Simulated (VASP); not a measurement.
A run of VASP 6.6.1 is set up as follows.

File INCAR:

```
PREC = Accurate ; ENCUT = 520
EDIFF = 1E-7 ; ISMEAR = 0
SIGMA = 0.1 ; LREAL = False
LASPH = True ; NELM = 60
ALGO = Fast ; ISIF = 2
LWAVE = False ; LCHARG = True
GGA = PE ; LELF = True
LVHAR = True ; NBANDS = 22
```

KPOINTS

```
regular mesh
0
Gamma
  15 15 8
```

The input POSCAR:

```
Rh
1.0
    2.7309790422      0.0000000000      0.0000000000
   -1.3654895211      2.3650972278      0.0000000000
    0.0000000000      0.0000000000      4.4284890000
Rh
2
Direct
    0.6666666700      0.3333333300      0.7500000000
    0.3250698741      0.6552295081      0.2420311420
```

Potentials or basis: VASP PAW PBE potentials, release 64 (Rh_pv).

Run with:

```sh
$ cat potpaw_PBE.64/Rh_pv/POTCAR > POTCAR
$ mpirun -np 1 vasp_std > vasp.out
```

(1) Estimate the largest force.

(2) Predict the pressure.

(3) What does it give for the band gap on the k mesh?

Answers

(1) 0.342 eV/Å.

(2) -3.3 GPa.

(3) zero (bands 15 and 16 overlap by 2.14 eV).

Caveat: the cell differs from its parent crystal (one atom moved); the cell stands under tension.

Time and hardware: a run of the PBE single point behind this (2 atoms in its input) took 13 min of wall time on one MPI rank of AMD EPYC 7R43 (Zen 3). The host was shared, so the time is rough.
